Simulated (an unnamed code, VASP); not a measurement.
InP in VASP and in the unnamed code

```
CELL_PARAMETERS angstrom
0.00000 2.98018 -2.98018
5.96035 0.00000 0.00000
-2.98018 -5.96035 -2.98018
ATOMIC_POSITIONS crystal
In 0.00000 0.00000 0.00000
In 0.33333 0.33333 0.66667
In 0.66667 0.66667 0.33333
P 0.83333 0.58333 0.66667
P 0.16667 0.91667 0.33333
P 0.50000 0.25000 0.00000
```

Alike in both runs: task single point; functional PBE; k mesh 10 × 10 × 10; occupations tetrahedron; no spin polarisation.

|  | VASP | unnamed code |
| --- | --- | --- |
| version | VASP 6.6.1 | unnamed code |
| potentials or method | VASP PAW PBE potentials, release 64 (In_d, P), cutoff 500 eV | scalar-relativistic, plane waves, PAW |
| valence electrons in the cell | 54 | 54 |

```csv
,VASP,unnamed code,unnamed code less VASP
gap on the k mesh at the Fermi level (eV),0.44,0.44,+0.003
pressure (GPa),-0.1,0.0,+0.04
```

The unnamed code's warnings: band table not solved further, tetrahedron derivatives may miss energy slope.

Time and hardware:

|  | VASP | unnamed code |
| --- | --- | --- |
| wall time | not given | 66 s |
| run on | 1 core | 1 thread |
| processor | Intel Xeon 6975P-C (Granite Rapids) | Intel Xeon Platinum 8488C (Sapphire Rapids) |
| launch command | `mpirun -np 1 vasp_std > vasp.out` | `dft run input.yaml --threads 1 --pin off --max-ram 2560MiB --backend cpu --events-out ev --progress --plain --runs-dir out` |

Each run was timed once on a shared host, so it is rough. A time includes anything else that the run computed. The unnamed code was a development build.
